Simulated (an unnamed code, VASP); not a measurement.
# MoS2: VASP beside the unnamed code

```xyz
3
Lattice="3.1252 0.0000 0.0000 -1.5626 2.7065 0.0000 0.0000 0.0000 24.5200" Properties=species:S:1:pos:R:3 pbc="T T T"
S     1.5626    0.9022    7.6609
S     1.5626    0.9022   10.7830
Mo    0.0000    1.8043    9.2215
```

Alike in both runs: task single point; functional PBEsol; dispersion D4; k mesh 12 × 12 × 1; occupations gaussian, width 0.04 eV; no spin polarisation.

|  | VASP | unnamed code |
| --- | --- | --- |
| version | VASP 6.6.1 | unnamed code |
| potentials or method | VASP PAW PBE potentials, release 64 (S, Mo_sv), cutoff 400 eV | scalar-relativistic, plane waves, PAW |
| valence electrons in the cell | 26 | 26 |

```tsv
	VASP	unnamed code	unnamed code less VASP
gap on the k mesh at the Fermi level (eV)	1.87	1.86	-0.005
least direct gap on the mesh (eV)	1.87	1.86	-0.005
rms of the force components (eV/Å)	0.006	0.006	+0.0002
```

VASP's potentials were made for PBE, not for PBEsol, and the unnamed code warns of the same on its side. The unnamed code's warnings: xc potential rough in thin density.

Time and hardware:

|  | VASP | unnamed code |
| --- | --- | --- |
| wall time | not given | 3.5 s |
| run on | 1 core | 2 threads |
| processor | Intel Xeon 8259CL | Intel Xeon 6975P-C (Granite Rapids) |
| launch command | `mpirun -np 1 vasp_std > vasp.out` | `dft run input.yaml --threads 2 --pin off --max-ram 5120MiB --backend cpu --events-out ev --progress --plain --runs-dir out` |

Each time is that of a single run on a host shared with other jobs, which can slow it. A run may also have computed things that aren't shown. The unnamed code was a development build.
